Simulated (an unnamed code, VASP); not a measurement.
**Two plane-wave programs on Cs**

```xyz
4
Lattice="4.9236 0.0000 0.0000 -2.4618 4.2639 0.0000 0.0000 0.0000 16.1343" Properties=species:S:1:pos:R:3 pbc="T T T"
Cs   -2.4618    4.2639    0.0000
Cs   -2.4618    4.2639    8.0672
Cs    0.0000    2.8426    4.0336
Cs    2.4618    1.4213   12.1008
```

Alike in both runs: task single point; functional LDA; k mesh 8 × 8 × 3; occupations fermi-dirac, width 0.1 eV; no spin polarisation.

|  | VASP | unnamed code |
| --- | --- | --- |
| version | VASP 6.6.1 | unnamed code |
| potentials or method | VASP PAW LDA potentials, release 64 (Cs_sv), cutoff 520 eV | plane waves (420 eV) with PAW, scalar-relativistic |
| valence electrons in the cell | 36 | 36 |

```tsv
	VASP	unnamed code	unnamed code less VASP
pressure (GPa)	0.4	0.4	+0.01
```

LDA's correlation is that of Perdew and Zunger in VASP and of Perdew and Wang (1992) in the unnamed code.

Spin-orbit coupling is off throughout.
